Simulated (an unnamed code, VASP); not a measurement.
# Two plane-wave programs on TiSe

```
CELL_PARAMETERS angstrom
3.48182 0.00000 0.00000
-1.74091 3.01534 0.00000
0.00000 0.00000 6.81187
ATOMIC_POSITIONS crystal
Ti 0.00000 0.00000 0.00000
Ti 0.00000 0.00000 0.50000
Se 0.33333 0.66667 0.25000
Se 0.66667 0.33333 0.75000
```

Alike in both runs: functional r2SCAN; k mesh 11 × 11 × 5; occupations fermi-dirac, width 0.1 eV; no spin polarisation.

The unnamed code relaxed the structure, and its values are those at the end. VASP's run is a single point on that final structure, the one shown.

|  | VASP | unnamed code |
| --- | --- | --- |
| version | VASP 6.6.1 | unnamed code |
| potentials or method | VASP PAW PBE potentials, release 64 (Ti_sv, Se) | PAW plane waves |
| plane-wave cutoff (eV) | 520 | 500 |
| valence electrons in the cell | 36 | 56 |

|  | VASP | unnamed code | unnamed code less VASP |
| --- | --- | --- | --- |
| pressure (GPa) | -4.0 | -4.3 | -0.32 |

VASP's potentials were made for PBE, not for r2SCAN. With one functional, cell and mesh, what is left measures potentials, basis and numerics. VASP's potentials hold 36 valence electrons a cell and the unnamed code's 56, so a difference there can come from the potentials and not from the codes. The unnamed code's warnings: stress scf threshold loose.

Time and hardware:

- unnamed code: 18 s of wall time on 2 threads of an Arm Neoverse V1, started by `dft run input.yaml --threads 2 --pin off --max-ram 5632MiB --backend cpu --events-out ev --progress --plain --runs-dir out`.

Each run was timed once on a host shared with other jobs, which can slow it. The unnamed code's time covers its whole relaxation. The unnamed code was a development build. These times show the scale of the cost.
